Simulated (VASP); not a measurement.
A run of VASP 6.6.1:

File INCAR:

```
  ALGO = Normal
  EDIFF = 1E-6
  ENCUT = 520
  GGA = PE
  GGA_COMPAT = F
  ISIF = 2
  ISMEAR = -1
  LASPH = T
  LCHARG = T
  LELF = T
  LREAL = F
  LVHAR = T
  LWAVE = F
  NBANDS = 104
  NELECT = 172.0
  NELM = 120
  PREC = Accurate
  SIGMA = 0.01
```

KPOINTS

```
Automatic mesh
0
Gamma
  1 1 1
  0.25 0.25 0.25
```

File POSCAR:

```
Hf7InO15
1.0
    0.0000000000      5.0697034800      5.1017273300
    5.2943205200      0.0000000000      5.1017273300
    5.2943205200      5.0697034800      0.0000000000
Hf In O
7 1 15
Direct
    0.2406436910      0.0036028003      0.0280868187
    0.2637260136      0.4762555173      0.9981848704
    0.7862526069      0.9818595277      0.4937048946
    0.1934658079      0.0420736324      0.5098632949
    0.7132078001      0.5275057054      0.0118369711
    0.2466102344      0.4914274451      0.4768443058
    0.7499214775      0.9922547356      0.9856995572
    0.7285094672      0.4962482659      0.5269840789
    0.0351377313      0.3325624374      0.0314746458
    0.7137495435      0.6718196065      0.1995628462
    0.3875913149      0.4843094576      0.6654416723
    0.8971085350      0.9690323588      0.1733010109
    0.1088484574      0.3847796487      0.3499539182
    0.5964392659      0.8949199361      0.8441400557
    0.3379704857      0.6503622247      0.1211843759
    0.8492681046      0.1424036710      0.6152818497
    0.1310860792      0.8606909549      0.4063928899
    0.6220044241      0.3581855541      0.9142532744
    0.3969299563      0.0822432417      0.1618893141
    0.8627756358      0.6232347896      0.6319774656
    0.2320370597      0.1475116450      0.7008691780
    0.0918356504      0.7999766135      0.8376609204
    0.5773353900      0.2902417488      0.3489868335
```

Potentials or basis: VASP PAW PBE potentials, release 64 (Hf_pv, In_d, O).

The run is started by

```sh
$ cat potpaw_PBE.64/Hf_pv/POTCAR potpaw_PBE.64/In_d/POTCAR potpaw_PBE.64/O/POTCAR > POTCAR
$ mpirun -np 1 vasp_std > vasp.out
```

Hardware: 1 thread of Intel Xeon 8481C, on a shared host.

Question: How long does it take, and how much memory?

Answer: It took 5.6 min on 1 thread of Intel Xeon 8481C (shared host), peak memory 0.47 GiB. Counts: scf iterations 17, k points 4.
